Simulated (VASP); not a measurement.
Set up this calculation in VASP 6.6.1, as the native input.

| Property | Result |
| --- | --- |
| Task | single point |
| Functional | LDA |
| Potentials or basis | VASP PAW LDA potentials, release 64 (Se) |
| Cutoff | 500 eV |
| k mesh | 6 × 6 × 4 |
| Occupations | fermi-dirac, width 0.02 eV |
| Spin | no spin polarisation |
| Dipole correction | no |
| Further INCAR settings | ALGO = Normal; EDIFF = 1e-06; NBANDS = 16 |

The structure of Se lies in POSCAR:

```
Se
1.0
    3.9565804491      0.0000000000      0.0000000000
   -1.9782902245      3.4264991810      0.0000000000
    0.0000000000      0.0000000000      5.1119936629
Se
3
Direct
    0.2546004896      0.0000000000      0.3333333333
    0.0000000000      0.2546004896      0.6666666667
    0.7453995104      0.7453995104      0.0000000000
```

These files were run (other wordings do the same):

INCAR

```
SYSTEM = Se
PREC = Accurate
ENCUT = 500
EDIFF = 1E-6
ISMEAR = -1
SIGMA = 0.02
LREAL = .False.
LASPH = .True.
NELM = 120
ALGO = Normal
ISIF = 2
LWAVE = .False.
LCHARG = .False.
GGA = CA
NBANDS = 16
GGA_COMPAT = .False.
```

KPOINTS

```
regular mesh
0
Gamma
  6 6 4
  0 0 0
```

Potentials or basis: VASP PAW LDA potentials, release 64 (Se).

Command:

```bash
$ cat potpaw_LDA.64/Se/POTCAR > POTCAR
$ mpirun -np 1 vasp_std > vasp.out
```

It gave:

| Property | Result |
| --- | --- |
| Pressure | 0.2 GPa |
| Largest force | 0.039 eV/Å |
| Band gap on the k mesh | 0.30 eV |

Wall time 16 s on 1 thread of Intel Xeon 8481C, on a shared host, peak memory 0.16 GiB.
